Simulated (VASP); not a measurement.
# Al13B3N16 (P1) in VASP: single point with PBEsol

Aim: the single point of Al13B3N16 with PBEsol.

Program: VASP 6.6.1. These are calculated values, not measurements. Logs are shortened: lines on timing, memory, paths and dates and some standing lists are left out, and cuts for length are marked.

## Step 1: The cell of the first run

The typed cell holds 96 atoms: a = 9.015 Å, b = 10.410 Å, c = 9.671 Å, α = 90.00°, β = 90.00°, γ = 90.00°.

## Step 2: Single point, PBEsol

Contents of INCAR:

```
SYSTEM = Al13B3N16
PREC = Accurate ; ENCUT = 520
EDIFF = 1E-6 ; ISMEAR = -1
SIGMA = 0.05 ; LREAL = Auto
LASPH = .True. ; NELM = 60
ALGO = Normal ; ISIF = 2
LWAVE = .False. ; LCHARG = .False.
GGA = PS ; ISYM = 0
NBANDS = 246
```

Contents of KPOINTS:

```
Automatic mesh
0
Gamma
  1 1 1
  0.25 0.25 0.25
```

Contents of POSCAR:

```
Al13B3N16
1.0
    9.0149410000      0.0000000000      0.0000000000
    0.0000000000     10.4095570000      0.0000000000
    0.0000000000      0.0000000000      9.6705670000
B Al N
9 39 48
Direct
    0.1679210000      0.0820600000      0.2495040000
    0.5018650000      0.0836720000      0.2465050000
    0.4990580000      0.0840690000      0.7495900000
    0.8350640000      0.0811190000      0.7475180000
    0.4974140000      0.5815600000      0.7460050000
    0.8357350000      0.5817700000      0.2471040000
    0.1630150000      0.4150090000      0.9996770000
    0.6665840000      0.1640160000      0.4990580000
    0.4969880000      0.9136190000      0.0016260000
    0.1650430000      0.0840060000      0.7484130000
    0.0023660000      0.3342660000      0.2507190000
    0.0020380000      0.3336320000      0.7469070000
    0.3326390000      0.3330290000      0.2499780000
    0.3342090000      0.3357420000      0.7492840000
    0.1644360000      0.5847110000      0.2490190000
    0.1679420000      0.5851680000      0.7492820000
    0.9991020000      0.8337220000      0.2469770000
    0.9996400000      0.8340030000      0.7472630000
    0.8349940000      0.0817390000      0.2452340000
    0.6716560000      0.3342810000      0.2469980000
    0.6642360000      0.3306150000      0.7501540000
    0.4993640000      0.5818240000      0.2470670000
    0.3310320000      0.8354530000      0.2468600000
    0.3314180000      0.8328390000      0.7524760000
    0.8353290000      0.5843780000      0.7491690000
    0.6640880000      0.8332600000      0.2497700000
    0.6688140000      0.8309590000      0.7535900000
    0.0003060000      0.1674800000      0.4980040000
    0.0000730000      0.1705600000      0.9988790000
    0.3335260000      0.1666290000      0.4967090000
    0.3322870000      0.1648190000      0.9997720000
    0.1726680000      0.4156000000      0.4987180000
    0.0035730000      0.6659590000      0.4992170000
    0.0006770000      0.6668130000      0.9978470000
    0.6699750000      0.1664450000      0.9950900000
    0.5007340000      0.4155500000      0.4985380000
    0.4994050000      0.4159480000      0.0002030000
    0.3330980000      0.6698930000      0.4981390000
    0.3349280000      0.6688890000      0.0007130000
    0.1680430000      0.9144830000      0.4960300000
    0.1697050000      0.9178710000      0.0000120000
    0.8331370000      0.4174710000      0.5000840000
    0.8331980000      0.4173760000      0.9987190000
    0.6678020000      0.6656080000      0.4998490000
    0.6690110000      0.6652400000      0.9996370000
    0.5008070000      0.9144550000      0.4999270000
    0.8319620000      0.9138870000      0.4992370000
    0.8330400000      0.9147100000      0.9998390000
    0.0034200000      0.1636650000      0.1908010000
    0.9962720000      0.1688710000      0.6903270000
    0.3319330000      0.1674560000      0.1896720000
    0.3354310000      0.1672790000      0.6888580000
    0.1663480000      0.4146560000      0.1885880000
    0.1664980000      0.4151580000      0.6898190000
    0.0010230000      0.6628380000      0.1870480000
    0.0007380000      0.6660190000      0.6930230000
    0.6648740000      0.1665770000      0.1892020000
    0.6702150000      0.1678430000      0.6896120000
    0.4983550000      0.4172820000      0.1876770000
    0.4978550000      0.4179170000      0.6908730000
    0.3309680000      0.6678050000      0.1891120000
    0.3296350000      0.6665330000      0.6898260000
    0.1681920000      0.9181520000      0.1896880000
    0.1687770000      0.9158450000      0.6920460000
    0.8358990000      0.4185990000      0.1908310000
    0.8337070000      0.4159100000      0.6888290000
    0.6648790000      0.6663190000      0.1878440000
    0.6655730000      0.6657870000      0.6876910000
    0.5004790000      0.9160840000      0.1879810000
    0.5037450000      0.9157210000      0.6876550000
    0.8360880000      0.9177820000      0.1893350000
    0.8374030000      0.9169570000      0.6892560000
    0.1636830000      0.0825020000      0.4369900000
    0.1630600000      0.0820510000      0.9382090000
    0.9997620000      0.3330660000      0.4364850000
    0.0011140000      0.3303940000      0.9405470000
    0.4974680000      0.0826940000      0.4373700000
    0.5010890000      0.0841960000      0.9402480000
    0.3332740000      0.3325710000      0.4374260000
    0.3331990000      0.3333070000      0.9397230000
    0.1683740000      0.5828880000      0.4421950000
    0.1661660000      0.5848030000      0.9376290000
    0.0001650000      0.8297170000      0.4409740000
    0.9999070000      0.8345540000      0.9397700000
    0.8324330000      0.0850980000      0.4347510000
    0.8331310000      0.0813770000      0.9393350000
    0.6661110000      0.3348010000      0.4383600000
    0.6680360000      0.3322930000      0.9397010000
    0.4981440000      0.5836450000      0.4392540000
    0.4976330000      0.5844050000      0.9409080000
    0.3329500000      0.8352150000      0.4385480000
    0.3339970000      0.8335690000      0.9351030000
    0.8314250000      0.5824420000      0.4425450000
    0.8325060000      0.5818940000      0.9383920000
    0.6596170000      0.8326780000      0.4400440000
    0.6639470000      0.8315110000      0.9394360000
```

Potentials or basis: VASP PAW PBE potentials, release 64 (B, Al, N).

Launch:

```console
cat potpaw_PBE.64/B/POTCAR potpaw_PBE.64/Al/POTCAR potpaw_PBE.64/N/POTCAR > POTCAR
mpirun -np 1 vasp_std > vasp.out
```

OUTCAR:

```text
SYSTEM = Al13B3N16
   PREC = Accurate
   ENCUT = 520
   EDIFF = 1E-6
   ISMEAR = -1
   LREAL = Auto
   LASPH = .True.
   NELM = 60
   ISIF = 2
   GGA = PS
   ISYM = 0

 ion  position               nearest neighbor table
   1  0.168  0.082  0.250-  49 1.80  63 1.80  73 1.81  51 1.82
   2  0.502  0.084  0.247-  57 1.79  69 1.83  77 1.85  51 1.85
   3  0.499  0.084  0.750-  52 1.81  78 1.84  70 1.85  58 1.86
   4  0.835  0.081  0.748-  72 1.80  50 1.80  58 1.83  86 1.86
   5  0.497  0.582  0.746-  60 1.78  62 1.83  68 1.84  90 1.89
   6  0.836  0.582  0.247-  65 1.78  55 1.81  67 1.86  93 1.89
   7  0.163  0.415  1.000-  76 1.80  53 1.83  80 1.85  82 1.87
   8  0.667  0.164  0.499-  85 1.82  77 1.84  58 1.84  87 1.87
   9  0.497  0.914  0.002-  69 1.80  92 1.81  96 1.83  78 1.87
  10  0.165  0.084  0.748-  64 1.83  74 1.84  50 1.85  52 1.86  28 2.97  31 2.98  29 2.98  12 2.99
                            41 2.99  30 3.00  18 3.00  40 3.01  24 3.01  14 3.03
  11  0.002  0.334  0.251-  75 1.80  53 1.80  65 1.83  49 1.87  28 2.96  32 2.97  29 2.97  13 2.98
                            20 2.98  42 2.98  15 2.99  43 3.00  19 3.03
  12  0.002  0.334  0.747-  54 1.80  50 1.80  66 1.83  76 1.87  42 2.96  28 2.96  29 2.97  32 2.98
                            10 2.99  14 2.99  43 3.00  25 3.01  16 3.02  21 3.05
  13  0.333  0.333  0.250-  79 1.81  51 1.82  53 1.82  59 1.83  32 2.93  30 2.95  36 2.97  37 2.97
                            11 2.98  31 2.99  22 2.99  15 3.03  20 3.06
[... 22 lines left out ...]
  25  0.835  0.584  0.749-  56 1.80  94 1.83  68 1.85  66 1.85  34 2.96  44 2.97  42 2.97  45 2.97
                            27 2.97  43 2.97  33 2.98  18 2.99  16 3.00  12 3.01  21 3.06
  26  0.664  0.833  0.250-  69 1.81  67 1.84  95 1.84  71 1.88  46 2.96  47 2.97  48 2.98  44 2.98
                            45 2.99  23 3.00  22 3.01  19 3.01  17 3.02
  27  0.669  0.831  0.754-  96 1.80  68 1.83  70 1.84  72 1.87  48 2.94  45 2.94  25 2.97  18 2.98
                            47 2.99  44 3.00  46 3.01  24 3.04
  28  0.000  0.167  0.498-  73 1.82  75 1.82  85 1.84  50 1.86  11 2.96  12 2.96  10 2.97  19 3.00
                            30 3.00  42 3.01  32 3.01  40 3.04  47 3.04
  29  0.000  0.171  0.999-  76 1.76  74 1.83  49 1.86  86 1.86  19 2.96  12 2.97  11 2.97  35 2.98
                            43 2.98  10 2.98  31 3.00  41 3.04  48 3.06
  30  0.334  0.167  0.497-  77 1.81  79 1.82  73 1.86  52 1.86  13 2.95  32 2.97  10 3.00  36 3.00
                            28 3.00  14 3.01  40 3.02  46 3.03
  31  0.332  0.165  1.000-  78 1.83  51 1.84  80 1.85  74 1.85  41 2.96  10 2.98  13 2.99  29 3.00
                            14 3.01  37 3.02  35 3.04
  32  0.173  0.416  0.499-  79 1.79  81 1.83  54 1.85  75 1.88  13 2.93  14 2.95  36 2.96  30 2.97
                            11 2.97  12 2.98  15 2.99  16 3.00  28 3.01  38 3.02  33 3.02  42 3.06
  33  0.004  0.666  0.499-  83 1.80  81 1.81  93 1.86  56 1.87  15 2.94  16 2.96  18 2.97  38 2.97
                            25 2.98  40 2.98  17 3.00  42 3.01  47 3.01  32 3.02  44 3.03
  34  0.001  0.667  0.998-  82 1.81  55 1.83  84 1.83  94 1.85  25 2.96  16 2.96  15 2.97  17 2.97
                            18 2.98  45 2.99  48 2.99  43 3.00  39 3.01  41 3.03
  35  0.670  0.166  0.995-  86 1.80  88 1.81  78 1.83  57 1.88  21 2.92  19 2.97  29 2.98  20 3.00
                            43 3.00  48 3.00  37 3.02  31 3.04
  36  0.501  0.416  0.499-  87 1.81  79 1.84  89 1.84  60 1.86  32 2.96  13 2.97  14 2.97  21 2.98
                            22 2.98  42 3.00  30 3.00  20 3.00  44 3.01  38 3.05
[... 361 lines left out ...]
   LORBIT       =      0    0 simple, 1 ext, 2 COOP (PROOUT), +10 PAW based schemes
   GGA     = PS    functional components
   LHFCALC =     F    Hartree Fock is set to
   AEXX    =    0.0000 exact exchange contribution
   IVDW    =     0    specifies the selected vdW correction
   LEPSILON=     F    determine dielectric tensor
   LRPA    =     F    only Hartree local field effects (RPA)
 non-spin polarized calculation
  energy-cutoff  :      520.00
  volume of cell :      907.50
 maximum number of plane-waves:     24435
 NGX is ok and might be reduce to    70

 number of electron     384.0000004 magnetization

 Free energy of the ion-electron system (eV)
  ---------------------------------------------------
  ext. energy  EPLUGINS =         0.00000000
  ---------------------------------------------------
  free energy    TOTEN  =      -746.22035865 eV

  energy without entropy =     -746.22035865  energy(sigma->0) =     -746.22035865

 E-fermi :   7.3690     XC(G=0): -11.4208

 val. band max:        6.0912354365   @ k =   0.2500  -0.2500  -0.2500
 cond. band min:      10.8757313542   @ k =  -0.2500  -0.2500   0.2500
 fundamental gap:      4.7844959177
 Fermi energy:         7.3690052447

 k-point     1 :       0.2500    0.2500    0.2500
  band No.  band energies     occupation
      1      -9.3958      2.00000
      2      -8.9673      2.00000
      3      -8.8991      2.00000
      4      -8.8233      2.00000
      5      -8.4976      2.00000
      6      -8.4200      2.00000
[... 817 lines left out ...]
    203      11.9002      0.00000
    204      11.9948      0.00000
 [bands above 204 left out]

------------------------ aborting loop because EDIFF is reached ----------------------------------------

  FORCE on cell =-STRESS in cart. coord.  units (eV):
  Direction    XX          YY          ZZ          XY          YZ          ZX
  --------------------------------------------------------------------------------------
  -------------------------------------------------------------------------------------
  Total       42.2558256     41.4862405     43.7699437     -7.1569717     -2.2174897     -2.2344796
  in kB       74.6019362     73.2432469     77.2750858    -12.6355109     -3.9149401     -3.9449354
  external PRESSURE =      75.0400896 kB  Pullay stress =       0.0000000 kB

 VOLUME and BASIS-vectors are now :
 -----------------------------------------------------------------------------
  energy-cutoff  :      520.00
  volume of cell :      907.50
      direct lattice vectors                 reciprocal lattice vectors
     9.014941000  0.000000000  0.000000000     0.110926960  0.000000000  0.000000000
     0.000000000 10.409557000  0.000000000     0.000000000  0.096065567  0.000000000
     0.000000000  0.000000000  9.670567000     0.000000000  0.000000000  0.103406553

 POSITION                                       TOTAL-FORCE (eV/Angst)
 -----------------------------------------------------------------------------------
      1.51380      0.85421      2.41285        -0.146706      0.196099      0.256953
      4.52428      0.87099      2.38384         0.036930      0.263009      0.609919
      4.49898      0.87512      7.24896         0.139947     -0.758432      0.239636
      7.52805      0.84441      7.22892        -0.103673      0.167222      0.278356
      4.48416      6.05378      7.21429         0.076860      0.026631      0.589052
      7.53410      6.05597      2.38964        -0.091484     -0.098226      0.290005
[... 88 lines left out ...]
      5.94641      8.66781      4.25547         1.724944     -0.455853     -0.435441
      5.98544      8.65566      9.08488        -2.502794      1.835296      1.944936
 -----------------------------------------------------------------------------------
    total drift:                                0.012490     -0.004964      0.059964

  FREE ENERGIE OF THE ION-ELECTRON SYSTEM (eV)
  ---------------------------------------------------
  free  energy   TOTEN  =      -746.2203586468 eV

  energy  without entropy=     -746.2203586468  energy(sigma->0) =     -746.22035865
```

It took 72 min on 1 thread of Intel Xeon 8259CL, shared host; peak memory 1.1 GiB.

Results:

```
Free energy            : -746.2204 eV
Pressure               : 7.5 GPa
Largest force          : 4.792 eV/Å
Band gap on the k mesh : 4.78 eV
```

Forces in eV/Å, atoms in the order of the input:
```
B   -0.147  0.196  0.257
B    0.037  0.263  0.610
B    0.140 -0.758  0.240
B   -0.104  0.167  0.278
B    0.077  0.027  0.589
B   -0.091 -0.098  0.290
B    0.427 -0.088  0.333
B    0.274 -0.050 -0.292
B    0.459  0.435 -0.260
Al   0.201 -0.376  0.397
Al   0.004 -0.599 -0.480
Al  -0.654  0.396  0.648
Al   0.352  0.007 -0.569
Al  -0.575 -0.300  0.584
Al   0.585 -1.132  0.185
Al  -0.249 -1.517  0.180
Al   0.087 -0.355  0.530
Al   0.812  0.134  0.675
Al  -0.636  0.428  0.740
Al  -1.546 -0.223  0.646
Al   0.712  1.385 -0.233
Al  -0.088  0.148  0.694
Al   0.660  0.049  0.588
Al   1.584  0.633 -1.382
Al  -0.824 -0.963  0.028
Al   1.155  0.107 -0.108
Al  -0.816  1.112 -0.777
Al  -1.078 -0.021 -0.170
Al   0.546 -2.014  0.205
Al   0.065 -0.208 -0.207
Al  -0.595 -0.191 -0.383
Al  -1.349  0.096  0.217
Al  -0.781 -0.607  0.190
Al  -0.579 -0.425 -0.287
Al  -0.780 -0.638  0.482
Al  -0.243  0.456  0.035
Al  -0.186  0.396 -0.599
Al   0.565 -0.593  0.160
Al  -0.309 -0.653 -0.581
Al  -0.487  0.604  0.675
Al  -0.511  0.457 -0.396
Al   0.193 -0.921 -0.265
Al   0.488  0.222  0.002
Al  -1.135  0.006 -0.690
Al  -0.639 -0.164 -0.511
Al  -0.542  1.307  0.163
Al  -0.447  1.115 -0.478
Al  -0.394  0.390 -0.313
N    2.793 -0.935  0.702
N   -2.446 -2.664  0.562
N    0.103 -4.066  2.207
N    2.768 -1.607  0.919
N    0.198  0.796 -3.376
N    0.313  0.456 -0.412
N   -3.716 -0.644  1.519
N   -0.095  0.494 -0.887
N   -2.572 -1.788  0.348
N   -0.383 -4.478 -1.662
N    0.543 -0.520  0.485
N    0.640  3.621  0.727
N    0.216  0.254  0.222
N    3.860 -1.268  0.598
N   -0.652  3.353  1.106
N   -0.473  0.247 -1.044
N    0.093  3.519  0.576
N   -0.275  0.145  0.510
N    3.169 -1.520  1.400
N   -2.592 -1.637  1.578
N   -0.422  3.607 -2.778
N   -0.661  3.234  1.752
N   -0.893 -0.878  0.010
N   -1.036  3.431  1.121
N    0.636 -0.140 -3.029
N    0.544  0.470  0.055
N    0.555  0.543  1.019
N    2.702  3.448  0.614
N    3.633  1.358 -2.423
N   -0.315 -3.540 -2.695
N    0.419 -0.033  0.362
N   -3.055  1.303  1.105
N   -0.013 -0.058 -0.705
N    0.301 -3.302  1.589
N   -0.161  0.631 -0.594
N    0.399 -0.472  0.024
N   -3.015  0.888  1.987
N    0.610  0.274 -3.347
N    0.256 -3.515  1.039
N   -0.248  0.225  0.053
N    0.219 -0.144 -0.194
N    0.663 -0.406 -3.282
N    0.263 -0.273 -0.464
N    2.889  1.712  3.098
N    0.978  0.435 -3.581
N    0.398  0.425  0.037
N    1.725 -0.456 -0.435
N   -2.503  1.835  1.945
```

Stress tensor (GPa, compression positive):
```
 7.46 -1.26 -0.39
-1.26  7.32 -0.39
-0.39 -0.39  7.73
```

Levels at points of the mesh, in eV from the valence-band top:
| k point | band 189 | band 190 | band 191 | band 192 | band 193 | band 194 | band 195 | band 196 |
| --- | --- | --- | --- | --- | --- | --- | --- | --- |
| (0.25, 0.25, 0.25) | -0.22 | -0.19 | -0.06 | -0.01 | 4.91 | 4.97 | 5.17 | 5.35 |

Caveat: the cell stands under pressure; the PAW data sets were made with another functional, which shifts forces and pressure a little; a shifted mesh leaves out Γ, where band edges can lie. A k mesh can miss the band edges.
